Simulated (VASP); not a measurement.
# Au (Fm-3m) in VASP: a series of runs, part 2 of 2

VASP 6.6.1. The steps go on from the part before.

## (4) Single point, LDA (17.08 Å³/atom)

This run uses another cell than the first one, of 17.08 Å³/atom.

Contents of INCAR:

```
PREC = Accurate ; ENCUT = 500
EDIFF = 1E-6 ; ISMEAR = 0
SIGMA = 0.1 ; LREAL = F
LASPH = T ; NELM = 120
ALGO = Normal ; ISIF = 2
LWAVE = F ; LCHARG = F
GGA = CA ; NBANDS = 12
GGA_COMPAT = F
```

Contents of KPOINTS:

```
regular mesh
0
Gamma
  18 18 18
```

Contents of POSCAR:

```
Au
1.0
    0.0000000000      2.0441814280      2.0441814280
    2.0441814280      0.0000000000      2.0441814280
    2.0441814280      2.0441814280      0.0000000000
Au
1
Direct
    0.0000000000      0.0000000000      0.0000000000
```

Potentials or basis: VASP PAW LDA potentials, release 64 (Au).

Launch:

```sh
$ cat potpaw_LDA.64/Au/POTCAR > POTCAR
$ mpirun -np 1 vasp_std > vasp.out
```

OUTCAR:

```text
PREC = Accurate
   ENCUT = 500
   EDIFF = 1E-6
   ISMEAR = 0
   LREAL = F
   LASPH = T
   NELM = 120
   ISIF = 2
   GGA = CA

 ion  position               nearest neighbor table
   1  0.000  0.000  0.000-

  LATTYP: Found a face centered cubic cell.
 ALAT       =     4.0883628560

  Lattice vectors:

 A1 = (   0.0000000000,   2.0441814280,   2.0441814280)
 A2 = (   2.0441814280,   0.0000000000,   2.0441814280)
 A3 = (   2.0441814280,   2.0441814280,   0.0000000000)

Analysis of symmetry for initial positions (statically):
=====================================================================
 Subroutine PRICEL returns:
 Original cell was already a primitive cell.

 Routine SETGRP: Setting up the symmetry group for a
 face centered cubic supercell.

 Subroutine GETGRP returns: Found 48 space group operations
 (whereof 48 operations were pure point group operations)
 out of a pool of 48 trial point group operations.

The static configuration has the point symmetry O_h .

Analysis of symmetry for dynamics (positions and initial velocities):
[... 165 lines left out ...]
 k-point     1 :       0.0000    0.0000    0.0000
  band No.  band energies     occupation
      1      -0.6453      2.00000
      2       4.5478      2.00000
      3       4.5478      2.00000
      4       4.5478      2.00000
      5       6.0802      2.00000
      6       6.0802      2.00000
      7      23.7342      0.00000
      8      27.6730      0.00000
      9      27.6730      0.00000
     10      27.6730      0.00000
     11      32.6949      0.00000
     12      37.2407      0.00000
[... 331 lines left out ...]
 k-point    24 :      -0.2222    0.0556    0.0000
  band No.  band energies     occupation
      1       1.1497      2.00000
      2       4.2798      2.00000
      3       4.8566      2.00000
      4       4.8942      2.00000
      5       5.9821      2.00000
      6       6.4657      2.00000
      7      20.7804      0.00000
      8      24.8258      0.00000
      9      27.6856      0.00000
     10      29.9852      0.00000
     11      30.5527      0.00000
     12      32.0034      0.00000

 [... further k-points ...]

------------------------ aborting loop because EDIFF is reached ----------------------------------------

  FORCE on cell =-STRESS in cart. coord.  units (eV):
  Direction    XX          YY          ZZ          XY          YZ          ZX
  --------------------------------------------------------------------------------------
  -------------------------------------------------------------------------------------
  Total       -0.5116141     -0.5116141     -0.5116141      0.0000000      0.0000000     -0.0000000
  in kB      -47.9804991    -47.9804991    -47.9804991      0.0000000      0.0000000     -0.0000000
  external PRESSURE =     -47.9804991 kB  Pullay stress =       0.0000000 kB

 VOLUME and BASIS-vectors are now :
 -----------------------------------------------------------------------------
  energy-cutoff  :      500.00
  volume of cell :       17.08
      direct lattice vectors                 reciprocal lattice vectors
     0.000000000  2.044181428  2.044181428    -0.244596685  0.244596685  0.244596685
     2.044181428  0.000000000  2.044181428     0.244596685 -0.244596685  0.244596685
     2.044181428  2.044181428  0.000000000     0.244596685  0.244596685 -0.244596685

 POSITION                                       TOTAL-FORCE (eV/Angst)
 -----------------------------------------------------------------------------------
      0.00000      0.00000      0.00000         0.000000     -0.000000      0.000000
 -----------------------------------------------------------------------------------
    total drift:                               -0.000000      0.000000     -0.000000

  FREE ENERGIE OF THE ION-ELECTRON SYSTEM (eV)
  ---------------------------------------------------
  free  energy   TOTEN  =        -4.4395421204 eV

  energy  without entropy=       -4.4381436733  energy(sigma->0) =       -4.43884290
```

OSZICAR:

```text
N       E                     dE             d eps       ncg     rms          rms(c)
DAV:   1     0.458890023833E+02    0.45889E+02   -0.54414E+03  4912   0.788E+02
DAV:   2    -0.409683839381E+01   -0.49986E+02   -0.47083E+02  5536   0.182E+02
DAV:   3    -0.476495975305E+01   -0.66812E+00   -0.66691E+00  5596   0.200E+01
DAV:   4    -0.476719387902E+01   -0.22341E-02   -0.22340E-02  5632   0.134E+00
DAV:   5    -0.476720984090E+01   -0.15962E-04   -0.15961E-04  5700   0.108E-01    0.955E+00
DAV:   6    -0.446442710276E+01    0.30278E+00   -0.84166E-01  5044   0.726E+00    0.593E+00
DAV:   7    -0.444286041220E+01    0.21567E-01   -0.61661E-02  5492   0.194E+00    0.286E+00
DAV:   8    -0.443954609476E+01    0.33143E-02   -0.16997E-03  5252   0.418E-01    0.267E-01
DAV:   9    -0.443954178930E+01    0.43055E-05   -0.85688E-06  5620   0.273E-02    0.146E-02
DAV:  10    -0.443954212036E+01   -0.33106E-06   -0.91804E-07  4764   0.707E-03
   1 F= -.44395421E+01 E0= -.44388429E+01  d E =-.139845E-02
```

Run time: 20 s. Hardware: 1 thread of Intel Xeon 8481C, shared host; peak memory 0.16 GiB.

What came out:

```yaml
Free_energy: -4.4395 eV
Pressure: -4.8 GPa
Band_gap_on_the_k_mesh: zero (an odd number of electrons rules out a gap without spin polarisation)
```

Caveat: the cell stands under tension; spin-orbit coupling is left out, which moves the levels of the heavy elements.

## (5) Single point, LDA (15.09 Å³/atom)

This run uses another cell than the first one, of 15.09 Å³/atom.

Contents of INCAR:

```
  ALGO = Normal
  EDIFF = 1E-6
  ENCUT = 500
  GGA = CA
  GGA_COMPAT = F
  ISIF = 2
  ISMEAR = 0
  LASPH = T
  LCHARG = T
  LELF = T
  LREAL = F
  LVHAR = T
  LWAVE = F
  NBANDS = 12
  NELM = 120
  PREC = Accurate
  SIGMA = 0.1
```

Contents of KPOINTS:

```
k-points
0
Gamma
  18 18 18
```

Contents of POSCAR:

```
Au
1.0
    0.0000000000      1.9614963040      1.9614963040
    1.9614963040      0.0000000000      1.9614963040
    1.9614963040      1.9614963040      0.0000000000
Au
1
Direct
    0.0000000000      0.0000000000      0.0000000000
```

Potentials or basis: VASP PAW LDA potentials, release 64 (Au).

Launch:

```sh
$ cat potpaw_LDA.64/Au/POTCAR > POTCAR
$ mpirun -np 1 vasp_std > vasp.out
```

OUTCAR:

```text
EDIFF = 1E-6
   ENCUT = 500
   GGA = CA
   ISIF = 2
   ISMEAR = 0
   LASPH = T
   LREAL = F
   NELM = 120
   PREC = Accurate

 ion  position               nearest neighbor table
   1  0.000  0.000  0.000-

  LATTYP: Found a face centered cubic cell.
 ALAT       =     3.9229926080

  Lattice vectors:

 A1 = (   0.0000000000,   1.9614963040,   1.9614963040)
 A2 = (   1.9614963040,   0.0000000000,   1.9614963040)
 A3 = (   1.9614963040,   1.9614963040,   0.0000000000)

Analysis of symmetry for initial positions (statically):
=====================================================================
 Subroutine PRICEL returns:
 Original cell was already a primitive cell.

 Routine SETGRP: Setting up the symmetry group for a
 face centered cubic supercell.

 Subroutine GETGRP returns: Found 48 space group operations
 (whereof 48 operations were pure point group operations)
 out of a pool of 48 trial point group operations.

The static configuration has the point symmetry O_h .

Analysis of symmetry for dynamics (positions and initial velocities):
=====================================================================
 Subroutine PRICEL returns:
 Original cell was already a primitive cell.

 Routine SETGRP: Setting up the symmetry group for a
 face centered cubic supercell.

 Subroutine GETGRP returns: Found 48 space group operations
 (whereof 48 operations were pure point group operations)
 out of a pool of 48 trial point group operations.

The dynamic configuration has the point symmetry O_h .

 Subroutine INISYM returns: Found 48 space group operations
 (whereof 48 operations are pure point group operations),
 and found     1 'primitive' translations

----------------------------------------------------------------------------------------

                                     Primitive cell

  volume of cell :      15.0936

  direct lattice vectors                    reciprocal lattice vectors
     0.000000000  1.961496304  1.961496304    -0.254907439  0.254907439  0.254907439
     1.961496304  0.000000000  1.961496304     0.254907439 -0.254907439  0.254907439
     1.961496304  1.961496304  0.000000000     0.254907439  0.254907439 -0.254907439
[... 112 lines left out ...]
   LRPA    =     F    only Hartree local field effects (RPA)
 non-spin polarized calculation
 Gauss-broadening in eV      SIGMA  =   0.10
  energy-cutoff  :      500.00
  volume of cell :       15.09
 maximum number of plane-waves:       392
   NGX = 11   NGY = 11   NGZ = 11

 number of electron      11.0000001 magnetization

 Free energy of the ion-electron system (eV)
  ---------------------------------------------------
  ext. energy  EPLUGINS =         0.00000000
  ---------------------------------------------------
  free energy    TOTEN  =        -4.33856918 eV

  energy without entropy =       -4.33681612  energy(sigma->0) =       -4.33769265

 E-fermi :  11.5274     XC(G=0): -13.6954

 val. band max:       11.5204596631   @ k =   0.5000   0.3333   0.1667
 cond. band min:      11.5518102300   @ k =   0.5000   0.1111   0.0000
 fundamental gap:      0.0313505669
 Fermi energy:        11.5273952116

 k-point     1 :       0.0000    0.0000    0.0000
  band No.  band energies     occupation
      1       0.2116      2.00000
      2       6.0577      2.00000
      3       6.0577      2.00000
      4       6.0577      2.00000
      5       7.9587      2.00000
      6       7.9587      2.00000
      7      25.7133      0.00000
      8      30.3784      0.00000
      9      30.3784      0.00000
     10      30.3784      0.00000
     11      35.8207      0.00000
     12      41.9406      0.00000
[... 331 lines left out ...]
 k-point    24 :      -0.2222    0.0556    0.0000
  band No.  band energies     occupation
      1       2.1928      2.00000
      2       5.6990      2.00000
      3       6.4248      2.00000
      4       6.4752      2.00000
      5       7.8150      2.00000
      6       8.4197      2.00000
      7      23.8315      0.00000
      8      27.2624      0.00000
      9      31.2203      0.00000
     10      33.0616      0.00000
     11      34.1538      0.00000
     12      35.6741      0.00000

 [... further k-points ...]

------------------------ aborting loop because EDIFF is reached ----------------------------------------

  FORCE on cell =-STRESS in cart. coord.  units (eV):
  Direction    XX          YY          ZZ          XY          YZ          ZX
  --------------------------------------------------------------------------------------
  -------------------------------------------------------------------------------------
  Total        2.3247287      2.3247287      2.3247287      0.0000000      0.0000000     -0.0000000
  in kB      246.7688780    246.7688780    246.7688780      0.0000000      0.0000000     -0.0000000
  external PRESSURE =     246.7688780 kB  Pullay stress =       0.0000000 kB

 VOLUME and BASIS-vectors are now :
 -----------------------------------------------------------------------------
  energy-cutoff  :      500.00
  volume of cell :       15.09
      direct lattice vectors                 reciprocal lattice vectors
     0.000000000  1.961496304  1.961496304    -0.254907439  0.254907439  0.254907439
     1.961496304  0.000000000  1.961496304     0.254907439 -0.254907439  0.254907439
     1.961496304  1.961496304  0.000000000     0.254907439  0.254907439 -0.254907439

 POSITION                                       TOTAL-FORCE (eV/Angst)
 -----------------------------------------------------------------------------------
      0.00000      0.00000      0.00000        -0.000000     -0.000000     -0.000000
 -----------------------------------------------------------------------------------
    total drift:                                0.000000      0.000000      0.000000

  FREE ENERGIE OF THE ION-ELECTRON SYSTEM (eV)
  ---------------------------------------------------
  free  energy   TOTEN  =        -4.3385691756 eV

  energy  without entropy=       -4.3368161183  energy(sigma->0) =       -4.33769265
```

OSZICAR:

```text
N       E                     dE             d eps       ncg     rms          rms(c)
DAV:   1     0.488355342766E+02    0.48836E+02   -0.55644E+03  4848   0.803E+02
DAV:   2    -0.397477172531E+01   -0.52810E+02   -0.50179E+02  5588   0.190E+02
DAV:   3    -0.465505946750E+01   -0.68029E+00   -0.67974E+00  5652   0.208E+01
DAV:   4    -0.465711449836E+01   -0.20550E-02   -0.20549E-02  5624   0.131E+00
DAV:   5    -0.465712727562E+01   -0.12777E-04   -0.12775E-04  5784   0.975E-02    0.141E+01
DAV:   6    -0.437505887639E+01    0.28207E+00   -0.64161E-01  5092   0.664E+00    0.837E+00
DAV:   7    -0.434248745706E+01    0.32571E-01   -0.97301E-02  5520   0.253E+00    0.307E+00
DAV:   8    -0.433856998892E+01    0.39175E-02   -0.48918E-03  5228   0.684E-01    0.298E-01
DAV:   9    -0.433856858634E+01    0.14026E-05   -0.17752E-05  5672   0.404E-02    0.153E-02
DAV:  10    -0.433856917561E+01   -0.58928E-06   -0.10637E-06  5288   0.733E-03
   1 F= -.43385692E+01 E0= -.43376926E+01  d E =-.175306E-02
```

It took 17 s on 1 thread of Intel Xeon 8481C, shared host; peak memory 0.14 GiB.

Results:

| Item | Value |
| --- | --- |
| Free energy | -4.3386 eV |
| Pressure | 24.7 GPa |
| Band gap on the k mesh | zero (an odd number of electrons rules out a gap without spin polarisation) |

Levels at points of the mesh, in eV from the Fermi level:
```csv
k point,band 3,band 4,band 5,band 6,band 7,band 8,band 9,band 10
"(0.00, 0.00, 0.00)",-5.47,-5.47,-3.57,-3.57,14.19,18.85,18.85,18.85
"(0.50, 0.00, 0.00)",-5.52,-2.08,-2.08,-1.63,3.73,13.67,17.86,17.86
"(0.50, 0.50, 0.00)",-2.12,-1.67,-1.67,0.58,6.78,10.21,10.21,18.59
```

Caveat: the cell stands under pressure; spin-orbit coupling is left out, which moves the levels of the heavy elements.

## (6) Relaxation of cell and atoms, LDA

This run uses another cell than the first one, of 16.59 Å³/atom.

Contents of INCAR:

```
  PREC = Accurate
  ENCUT = 500
  EDIFF = 1E-7
  ISMEAR = -1
  SIGMA = 0.15
  LREAL = F
  LASPH = T
  NELM = 120
  ALGO = Normal
  ISIF = 3
  LWAVE = F
  LCHARG = F
  IBRION = 2
  NSW = 80
  EDIFFG = -0.001
  GGA_COMPAT = F
  NELMIN = 4
```

Contents of KPOINTS:

```
Automatic mesh
0
Gamma
  18 18 18
```

Contents of POSCAR:

```
Au
1.0
    0.0000000000      2.0241391429      2.0241391429
    2.0241391429      0.0000000000      2.0241391429
    2.0241391429      2.0241391429      0.0000000000
Au
1
Direct
    0.0000000000      0.0000000000      0.0000000000
```

Potentials or basis: VASP PAW LDA potentials, release 64 (Au).

Launch:

```sh
$ cat potpaw_LDA.64/Au/POTCAR > POTCAR
$ mpirun -np 1 vasp_std > vasp.out
```

Run time: 35 s. Hardware: 1 thread of Intel Xeon 8481C, shared host; peak memory 0.16 GiB.

It converged, with:

- Free energy: -4.4557 eV
- Relaxed volume: 16.63 Å³/atom
- Relaxed cell: a = 2.865 Å, b = 2.865 Å, c = 2.865 Å, α = 60.00°, β = 60.00°, γ = 60.00°
- Space group after relaxing (to 0.1 Å): Fm-3m (No. 225)
- Energy gained by relaxing: 0.1 meV/atom
- Ionic steps: 4
- Pressure after relaxing: 0.0 GPa
- Band gap on the k mesh: zero (an odd number of electrons rules out a gap without spin polarisation)

Final structure:
```
Au
1.0
     0.00000    2.02577    2.02577
     2.02577    0.00000    2.02577
     2.02577    2.02577    0.00000
Au
1
Cartesian
  0.0000 0.0000 0.0000
```

Levels at points of the mesh, in eV from the Fermi level:
| k point | band 3 | band 4 | band 5 | band 6 | band 7 | band 8 | band 9 |
| --- | --- | --- | --- | --- | --- | --- | --- |
| (0.00, 0.00, 0.00) | -4.86 | -4.86 | -3.25 | -3.25 | 14.44 | 18.54 | 18.54 |
| (0.50, 0.00, 0.00) | -4.89 | -1.99 | -1.99 | -1.13 | 3.18 | 13.90 | 17.19 |
| (0.50, 0.50, 0.00) | -2.03 | -1.65 | -1.65 | 0.88 | 5.94 | 9.98 | 9.98 |

Caveat: spin-orbit coupling is left out, which moves the levels of the heavy elements.

## (7) Summary

| task | cell | smearing | gap on the mesh (eV) | pressure (GPa) |
| --- | --- | --- | --- | --- |
| single point | a = 2.804 Å, angles 60.0°, 1 atom | gaussian 0.1 eV | none | 15.0 |
| single point | a = 2.919 Å, angles 60.0°, 1 atom | gaussian 0.1 eV | none | -9.2 |
| single point | a = 2.891 Å, angles 60.0°, 1 atom | gaussian 0.1 eV | none | -4.8 |
| single point | a = 2.774 Å, angles 60.0°, 1 atom | gaussian 0.1 eV | none | 24.7 |
| relaxation of cell and atoms | relaxed from a = 2.863 Å, angles 60.0°, 1 atom | fermi-dirac 0.15 eV | none | 0.0 |

Alike in all rows: level LDA; potentials or basis VASP PAW LDA potentials, release 64 (Au); no spin polarisation; k mesh 18 × 18 × 18; cutoff (eV) 500.

Caveats: spin-orbit coupling is left out, which moves the levels of the heavy elements; the cell stands under pressure (at least some runs); the cell stands under tension (at least some runs).

Absolute energies hang on the potentials; compare differences alone.

The gap in the log of VASP goes by the Fermi energy; the results here count the filled bands.